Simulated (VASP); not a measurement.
Input of a VASP 6.6.1 run:

The input INCAR:

```
SYSTEM = Te2Mo
PREC = Accurate ; ENCUT = 520
EDIFF = 1E-6 ; ISMEAR = 0
SIGMA = 0.05 ; LREAL = .False.
LASPH = .True. ; NELM = 60
ALGO = Normal ; ISIF = 2
LWAVE = .False. ; LCHARG = .False.
GGA = CA ; NBANDS = 35
KPAR = 4
```

The input KPOINTS:

```
Automatic mesh
0
Gamma
  12 12 2
  0 0 0
```

Contents of POSCAR:

```
Te2Mo
1.0
    3.4699282939      0.0000000000      0.0000000000
   -1.7349641469      3.0050460519      0.0000000000
    0.0000000000      0.0000000000     25.1285054592
Te Mo
4 2
Direct
    0.3939862813      0.7110677062      0.0652056089
    0.6023797433      0.2862720392      0.7918890471
    0.6060137187      0.2889322938      0.9347943911
    0.3976202567      0.7137279608      0.2081109529
    0.2711853818      0.6211712085      0.8632306751
    0.7288146182      0.3788287915      0.1367693249
```

Potentials or basis: VASP PAW LDA potentials, release 64 (Te, Mo_sv).

Command:

```console
$ cat potpaw_LDA.64/Te/POTCAR potpaw_LDA.64/Mo_sv/POTCAR > POTCAR
$ mpirun -np 4 vasp_std > vasp.out
```

(1) Estimate the band gap on the k mesh.

(2) Estimate the largest force.

Answers

(1) 0.92 eV (least direct gap 1.18 eV).

(2) 0.069 eV/Å.

Caveat: the cell differs from its parent crystal (atoms displaced along a vibrational mode); there is no dipole correction, which matters where the two faces differ; spin-orbit coupling is left out, which moves the levels of the heavy elements.

Run time: the LDA single point behind this (6 atoms in its input) took 12 min (wall time) on 4 MPI ranks of virtual AMD Turin. The host was shared with other jobs.
